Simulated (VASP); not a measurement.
# Cu (P-3m1) in VASP: single point with r2SCAN

Aim: the single point of Cu with r2SCAN.

Everything below comes from runs of VASP 6.6.1. Logs are shortened: lines on timing, memory, paths and dates and some standing lists are left out, and cuts for length are marked.

**1. The cell of the first run**

Symmetry: P-3m1, No. 164, trigonal system. The conventional cell has a = 2.531 Å, b = 2.531 Å, c = 4.130 Å, α = 90.00°, β = 90.00°, γ = 120.00°. Within 3.3 Å of Cu (site symmetry 3m) lie 12 Cu at 2.48 to 2.58 Å.

**2. Single point, r2SCAN (atoms displaced along a vibrational mode)**

The input, POSCAR:

```
Cu
1.0
    2.5305027254      0.0000000000      0.0000000000
   -1.2652513627      2.1914796445      0.0000000000
    0.0000000000      0.0000000000      4.1298555601
Cu
2
Direct
    0.3333333333      0.6666666667      0.2572641766
    0.6666666667      0.3333333333      0.7427358234
```

The input, INCAR.step1:

```
SYSTEM = Cu
PREC = Accurate
ENCUT = 520
ISMEAR = 0
SIGMA = 0.15
LREAL = .False.
LASPH = .True.
NELM = 80
NBANDS = 18
GGA = PE
ALGO = Normal
EDIFF = 1E-4
LWAVE = .True.
LCHARG = .False.
```

The input, INCAR.step2:

```
SYSTEM = Cu
PREC = Accurate
ENCUT = 520
EDIFF = 1E-7
ISMEAR = 0
SIGMA = 0.15
LREAL = .False.
LASPH = .True.
NELM = 80
ALGO = Normal
ISIF = 2
LWAVE = .False.
LCHARG = .False.
METAGGA = R2SCAN
LMIXTAU = .True.
NBANDS = 18
ISTART = 1
```

The input, KPOINTS:

```
regular mesh
0
Gamma
  30 30 14
  0 0 0
```

Potentials or basis: VASP PAW PBE potentials, release 64 (Cu).

Command:

```bash
$ cat potpaw_PBE.64/Cu/POTCAR > POTCAR
$ cp INCAR.step1 INCAR
$ mpirun -np 1 vasp_std > vasp.out
$ cp INCAR.step2 INCAR
$ mpirun -np 1 vasp_std > vasp.out
```

OUTCAR:

```text
SYSTEM = Cu
   PREC = Accurate
   ENCUT = 520
   EDIFF = 1E-7
   ISMEAR = 0
   LREAL = .False.
   LASPH = .True.
   NELM = 80
   ISIF = 2
   METAGGA = R2SCAN
   ISTART = 1

 ion  position               nearest neighbor table
   1  0.333  0.667  0.257-   2 2.48   2 2.48   2 2.48   2 2.58   2 2.58   2 2.58
   2  0.667  0.333  0.743-   1 2.48   1 2.48   1 2.48   1 2.58   1 2.58   1 2.58

  LATTYP: Found a hexagonal cell.
 ALAT       =     2.5305027254
 C/A-ratio  =     1.6320296827

  Lattice vectors:

 A1 = (   2.5305027254,   0.0000000000,   0.0000000000)
 A2 = (  -1.2652513627,   2.1914796445,   0.0000000000)
 A3 = (   0.0000000000,   0.0000000000,   4.1298555601)

Analysis of symmetry for initial positions (statically):
=====================================================================
 Subroutine PRICEL returns:
 Original cell was already a primitive cell.

 Routine SETGRP: Setting up the symmetry group for a
 hexagonal supercell.

 Subroutine GETGRP returns: Found 12 space group operations
 (whereof 12 operations were pure point group operations)
 out of a pool of 24 trial point group operations.

The static configuration has the point symmetry D_3d.

Analysis of symmetry for dynamics (positions and initial velocities):
=====================================================================
 Subroutine PRICEL returns:
 Original cell was already a primitive cell.

 Routine SETGRP: Setting up the symmetry group for a
 hexagonal supercell.

 Subroutine GETGRP returns: Found 12 space group operations
 (whereof 12 operations were pure point group operations)
 out of a pool of 24 trial point group operations.

The dynamic configuration has the point symmetry D_3d.

 Subroutine INISYM returns: Found 12 space group operations
 (whereof 12 operations are pure point group operations),
 and found     1 'primitive' translations

----------------------------------------------------------------------------------------

                                     Primitive cell

  volume of cell :      22.9023

  direct lattice vectors                    reciprocal lattice vectors
     2.530502725  0.000000000  0.000000000     0.395178393  0.228156351  0.000000000
    -1.265251363  2.191479645  0.000000000     0.000000000  0.456312703  0.000000000
     0.000000000  0.000000000  4.129855560     0.000000000  0.000000000  0.242139219

  length of vectors
     2.530502725  2.530502725  4.129855560     0.456312703  0.456312703  0.242139219

  position of ions in fractional coordinates (direct lattice)
     0.333333333  0.666666667  0.257264177
     0.666666667  0.333333333  0.742735823

  ion indices of the primitive-cell ions
   primitive index   ion index
                 1           1
                 2           2

----------------------------------------------------------------------------------------

 KPOINTS: regular mesh

Automatic generation of k-mesh.
 Grid dimensions read from file:
 generate k-points for:   30   30   14

 Generating k-lattice:

  Cartesian coordinates                     Fractional coordinates (reciprocal lattice)
     0.013172613  0.007605212  0.000000000     0.033333333  0.000000000  0.000000000
     0.000000000  0.015210423  0.000000000     0.000000000  0.033333333  0.000000000
     0.000000000  0.000000000  0.017295659     0.000000000  0.000000000  0.071428571

  Length of vectors
     0.015210423  0.015210423  0.017295659

  Shift w.r.t. Gamma in fractional coordinates (k-lattice)
     0.000000000  0.000000000  0.000000000

 Subroutine IBZKPT returns following result:
 ===========================================

 Found   1178 irreducible k-points:

 Following reciprocal coordinates:
            Coordinates               Weight
  0.000000  0.000000  0.000000      1.000000
  0.033333  0.000000  0.000000      6.000000
  0.066667  0.000000  0.000000      6.000000
  0.100000  0.000000  0.000000      6.000000
  0.133333  0.000000  0.000000      6.000000
  0.166667  0.000000  0.000000      6.000000
[... 16 lines left out ...]
  0.233333  0.033333  0.000000     12.000000
  0.266667  0.033333  0.000000     12.000000
 [... further k-points ...]
   k-points           NKPTS =   1178   k-points in BZ     NKDIM =   1178   number of bands    NBANDS=     18
   number of dos      NEDOS =    301   number of ions     NIONS =      2
   total plane-waves  NPLWV =  12800
   dimension x,y,z NGX =    20 NGY =   20 NGZ =   32
   dimension x,y,z NGXF=    40 NGYF=   40 NGZF=   64
   ions per type =               2
   NGX,Y,Z   is equivalent  to a cutoff of  13.14, 13.14, 12.88 a.u.
   NGXF,Y,Z  is equivalent  to a cutoff of  26.28, 26.28, 25.76 a.u.
 SYSTEM =  Cu
   PREC   = accura    normal or accurate (medium, high low for compatibility)
   ISTART =      1    job   : 0-new  1-cont  2-samecut
   ICHARG =      0    charge: 1-file 2-atom 10-const
   ISPIN  =      1    spin polarized calculation?
   LNONCOLLINEAR =      F non collinear calculations
   LSORBIT =      F    spin-orbit coupling
   LASPH  =      T    aspherical Exc in radial PAW
   ENCUT  =  520.0 eV  38.22 Ry    6.18 a.u.   4.71  4.71  7.68*2*pi/ulx,y,z
   NELM   =     80;   NELMIN=  2; NELMDL=  0     # of ELM steps
   EDIFF  = 0.1E-06   stopping-criterion for ELM
   LREAL  =      F    real-space projection
   EDIFFG = 0.1E-05   stopping-criterion for IOM
   NSW    =      0    number of steps for IOM
   IBRION =     -1    ionic relax: 0-MD 1-quasi-New 2-CG
   NFREE  =      0    steps in history (QN), initial steepest desc. (CG)
   ISIF   =      2    stress and relaxation
   ISYM   =      2    0-nonsym 1-usesym 2-fastsym
   POTIM  = 0.5000    time-step for ionic-motion
   TEBEG  =    0.0;   TEEND  =   0.0 temperature during run
   PSTRESS=    0.0 pullay stress
   NELECT =      22.0000    total number of electrons
   NUPDOWN=      -1.0000    fix difference up-down
   EMIN   =  10.00;   EMAX   =-10.00  energy-range for DOS
   EFERMI =   0.00;   METHOD = LEGACY
   ISMEAR =     0;   SIGMA  =   0.15  broadening in eV -4-tet -1-fermi 0-gaus
   EFERMI_NEDOS =   21; number of points for ismear=-14 and -15
   IALGO  =     38    algorithm
   IMIX   =      4    mixing-type and parameters
     AMIX     =   0.40;   BMIX     =  1.00
     AMIX_MAG =   1.60;   BMIX_MAG =  1.00
  volume/ion in A,a.u.               =      11.45        77.28
  Fermi-wavevector in a.u.,A,eV,Ry     =   1.615311  3.052494 35.500703  2.609228
  Thomas-Fermi vector in A             =   2.710079
   LORBIT       =      0    0 simple, 1 ext, 2 COOP (PROOUT), +10 PAW based schemes
   METAGGA = R2SCAN    functional components
   LHFCALC =     F    Hartree Fock is set to
   AEXX    =    0.0000 exact exchange contribution
   IVDW    =     0    specifies the selected vdW correction
   LEPSILON=     F    determine dielectric tensor
   LRPA    =     F    only Hartree local field effects (RPA)
 non-spin polarized calculation
 Gauss-broadening in eV      SIGMA  =   0.15
  energy-cutoff  :      520.00
  volume of cell :       22.90
 maximum number of plane-waves:       640
   NGX =  9   NGY =  9   NGZ = 15

 number of electron      21.9999995 magnetization

 Free energy of the ion-electron system (eV)
  ---------------------------------------------------
  ext. energy  EPLUGINS =         0.00000000
  ---------------------------------------------------
  free energy    TOTEN  =       -21.62469202 eV

  energy without entropy =      -21.61893651  energy(sigma->0) =      -21.62181427

 E-fermi :   7.7657     XC(G=0): -13.9504

 val. band max:        7.7646012333   @ k =   0.3667   0.0333   0.4286
 cond. band min:       7.7656859200   @ k =   0.2667   0.2333   0.2857
 fundamental gap:      0.0010846867
 Fermi energy:         7.7656551795

 k-point     1 :       0.0000    0.0000    0.0000
  band No.  band energies     occupation
      1      -2.1337      2.00000
      2       2.3579      2.00000
      3       4.5479      2.00000
      4       4.5938      2.00000
      5       4.5940      2.00000
      6       4.8063      2.00000
[... 10 lines left out ...]
     17      32.6501      0.00000
     18      32.6502      0.00000

 k-point     2 :       0.0333    0.0000    0.0000
  band No.  band energies     occupation
      1      -2.0954      2.00000
      2       2.3800      2.00000
      3       4.5075      2.00000
      4       4.6079      2.00000
      5       4.6305      2.00000
      6       4.7990      2.00000
[... 10 lines left out ...]
     17      33.0043      0.00000
     18      33.2713      0.00000

 k-point     3 :       0.0667    0.0000    0.0000
  band No.  band energies     occupation
      1      -1.9809      2.00000
      2       2.4447      2.00000
      3       4.4428      2.00000
      4       4.6493      2.00000
      5       4.6825      2.00000
      6       4.7787      2.00000
[... 10 lines left out ...]
     17      33.2765      0.00000
     18      33.5071      0.00000

 k-point     4 :       0.1000    0.0000    0.0000
  band No.  band energies     occupation
      1      -1.7915      2.00000
      2       2.5475      2.00000
      3       4.3670      2.00000
      4       4.7114      2.00000
      5       4.7168      2.00000
      6       4.7737      2.00000
[... 10 lines left out ...]
     17      33.2331      0.00000
     18      33.9114      0.00000

 k-point     5 :       0.1333    0.0000    0.0000
  band No.  band energies     occupation
      1      -1.5292      2.00000
      2       2.6799      2.00000
      3       4.2820      2.00000
      4       4.6305      2.00000
      5       4.7057      2.00000
      6       4.8077      2.00000
[... 10 lines left out ...]
     17      32.2071      0.00000
     18      33.8228      0.00000

 k-point     6 :       0.1667    0.0000    0.0000
  band No.  band energies     occupation
      1      -1.1976      2.00000
      2       2.8289      2.00000
      3       4.1907      2.00000
      4       4.3901      2.00000
      5       4.6406      2.00000
      6       4.8968      2.00000
[... 307 lines left out ...]
 k-point    21 :       0.1667    0.0333    0.0000
  band No.  band energies     occupation
      1      -0.9800      2.00000
      2       2.9167      2.00000
      3       4.1286      2.00000
      4       4.2638      2.00000
      5       4.6151      2.00000
      6       4.8608      2.00000
[... 10 lines left out ...]
     17      29.9405      0.00000
     18      32.1753      0.00000

 k-point    22 :       0.2000    0.0333    0.0000
  band No.  band energies     occupation
      1      -0.5551      2.00000
      2       3.0519      2.00000
      3       3.9808      2.00000
      4       4.1145      2.00000
      5       4.5751      2.00000
      6       4.8047      2.00000
[... 10 lines left out ...]
     17      28.4433      0.00000
     18      31.0047      0.00000

 k-point    23 :       0.2333    0.0333    0.0000
  band No.  band energies     occupation
      1      -0.0788      2.00000
      2       3.1461      2.00000
      3       3.7938      2.00000
      4       4.0579      2.00000
      5       4.5563      2.00000
      6       4.7454      2.00000
[... 10 lines left out ...]
     17      27.4200      0.00000
     18      30.0821      0.00000

 k-point    24 :       0.2667    0.0333    0.0000
  band No.  band energies     occupation
      1       0.4347      2.00000
      2       3.1818      2.00000
      3       3.6231      2.00000
      4       4.0457      2.00000
      5       4.5696      2.00000
      6       4.6888      2.00000
[... 10 lines left out ...]
     17      26.2763      0.00000
     18      29.4633      0.00000

 [... further k-points ...]
[... 5 lines left out ...]
  --------------------------------------------------------------------------------------
  -------------------------------------------------------------------------------------
  Total        0.0961021      0.0961021      0.2724951      0.0000000     -0.0000000      0.0000000
  in kB        6.7230201      6.7230201     19.0629542      0.0000000     -0.0000000      0.0000000
  external PRESSURE =      10.8363314 kB  Pullay stress =       0.0000000 kB

 VOLUME and BASIS-vectors are now :
 -----------------------------------------------------------------------------
  energy-cutoff  :      520.00
  volume of cell :       22.90
      direct lattice vectors                 reciprocal lattice vectors
     2.530502725  0.000000000  0.000000000     0.395178393  0.228156351  0.000000000
    -1.265251363  2.191479645  0.000000000     0.000000000  0.456312703  0.000000000
     0.000000000  0.000000000  4.129855560     0.000000000  0.000000000  0.242139219

 POSITION                                       TOTAL-FORCE (eV/Angst)
 -----------------------------------------------------------------------------------
     -0.00000      1.46099      1.06246        -0.000000      0.000000     -0.477839
      1.26525      0.73049      3.06739         0.000000     -0.000000      0.477839
 -----------------------------------------------------------------------------------
    total drift:                               -0.000000      0.000000      0.000000

  FREE ENERGIE OF THE ION-ELECTRON SYSTEM (eV)
  ---------------------------------------------------
  free  energy   TOTEN  =       -21.6246920204 eV

  energy  without entropy=      -21.6189365108  energy(sigma->0) =      -21.62181427
```

Run time: 44 min. Hardware: 1 thread of Intel Xeon 8259CL, shared host; peak memory 0.48 GiB.

Results:

* Free energy: -21.6247 eV
* Pressure: 1.1 GPa
* Largest force: 0.478 eV/Å
* Band gap on the k mesh: zero (bands 11 and 12 overlap by 6.34 eV)

Forces in eV/Å, atoms in the order of the input:
```
Cu   0.000  0.000 -0.478
Cu   0.000  0.000  0.478
```

Caveat: the cell differs from its parent crystal (atoms displaced along a vibrational mode); the PAW data sets were made with another functional, which shifts forces and pressure a little.
